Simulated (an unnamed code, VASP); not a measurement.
# Cu3O2: VASP beside the unnamed code

The input POSCAR:

```
Cu3O2
1.0
   -2.0229820000      2.0229820000      3.6736170000
    2.0229820000     -2.0229820000      3.6736170000
    2.0229820000      2.0229820000     -3.6736170000
Cu O
3 2
Direct
    0.0000000000      0.0000000000      0.0000000000
    0.7500000000      0.2500000000      0.5000000000
    0.2500000000      0.7500000000      0.5000000000
    0.5000000000      0.0000000000      0.5000000000
    0.0000000000      0.5000000000      0.5000000000
```

INCAR.step1

```
PREC = Accurate
ENCUT = 900
ISMEAR = -1
SIGMA = 0.05
LREAL = False
LASPH = True
NELM = 120
NBANDS = 42
GGA = PE
ALGO = Normal
EDIFF = 1E-5
LWAVE = True
LCHARG = False
GGA_COMPAT = False
```

The input INCAR.step2:

```
PREC = Accurate
ENCUT = 900
EDIFF = 1E-6
ISMEAR = -1
SIGMA = 0.05
LREAL = False
LASPH = True
NELM = 120
ALGO = Normal
ISIF = 2
LWAVE = False
LCHARG = False
METAGGA = R2SCAN
LMIXTAU = True
NBANDS = 42
ISTART = 1
GGA_COMPAT = False
```

The input KPOINTS:

```
Automatic mesh
0
Gamma
  9 9 9
```

Contents of input.yaml:

```yaml
crystal:
  lattice:
    - [-2.022982, 2.022982, 3.673617]
    - [2.022982, -2.022982, 3.673617]
    - [2.022982, 2.022982, -3.673617]
  atoms:
    - { symbol: Cu, position: [0.0, 0.0, 0.0] }
    - { symbol: Cu, position: [0.75, 0.25, 0.5] }
    - { symbol: Cu, position: [0.25, 0.75, 0.5] }
    - { symbol: O, position: [0.5, 0.0, 0.5] }
    - { symbol: O, position: [0.0, 0.5, 0.5] }
hamiltonian:
  xc: r2scan
  pseudopotentials: { kind: paw }
kpoints:
  mp_grid: { grid: [9, 9, 9] }
  band_path:
    path:
      - [[0.0, 0.0, 0.0], [0.5, -0.5, 0.0], [0.5, -0.5, 0.1516234203], [0.3258117102, -0.3258117102, 0.3258117102], [0.0, 0.0, 0.0], [0.5, 0.5, -0.5], [0.6741882898, 0.3258117102, -0.3258117102], [0.5, 0.0, 0.0], [0.75, -0.25, -0.25], [0.8483765797, 0.1516234203, -0.5], [0.5, 0.5, -0.5]]
      - [[0.5, -0.5, 0.0], [0.75, -0.25, -0.25]]
    npoints: 14
scf:
  occupations: { method: fermi_dirac, width: 0.05 }
  n_extra_bands: 12
output:
  forces: true
  stress: true
  eigenvalues: true
  fatbands: false
```

Alike in both runs: functional r2SCAN; k mesh 9 × 9 × 9; occupations fermi-dirac, width 0.05 eV; no spin polarisation.

```csv
,VASP,unnamed code
version,VASP 6.6.1,unnamed code
potentials or method,"VASP PAW PBE potentials, release 64 (Cu_sv_GW, O)",unnamed-code PAW
plane-wave cutoff (eV),900,500
valence electrons in the cell,69,69
task,single point,band structure
```

```csv
,VASP,unnamed code,unnamed code less VASP
gap on the k mesh at the Fermi level (eV),none,none,-
pressure (GPa),-4.9,-4.6,+0.29
"traceless stress, the component that is largest in VASP (GPa)",-1.92,-2.07,-0.145
```

VASP's potentials were made for PBE, not for r2SCAN. A gap of «none» marks a metal or a gap that the smearing closes.

Run times:

- unnamed code: 34 s of wall time on 2 threads of an Arm Neoverse V1, started by `dft run input.yaml --threads 2 --pin off --max-ram 5632MiB --backend cpu --events-out ev --progress --plain --runs-dir out`.

Each run was timed once on a shared host, so it is rough. A time includes anything else that the run computed. The unnamed code was a development build. These times show the scale of the cost.
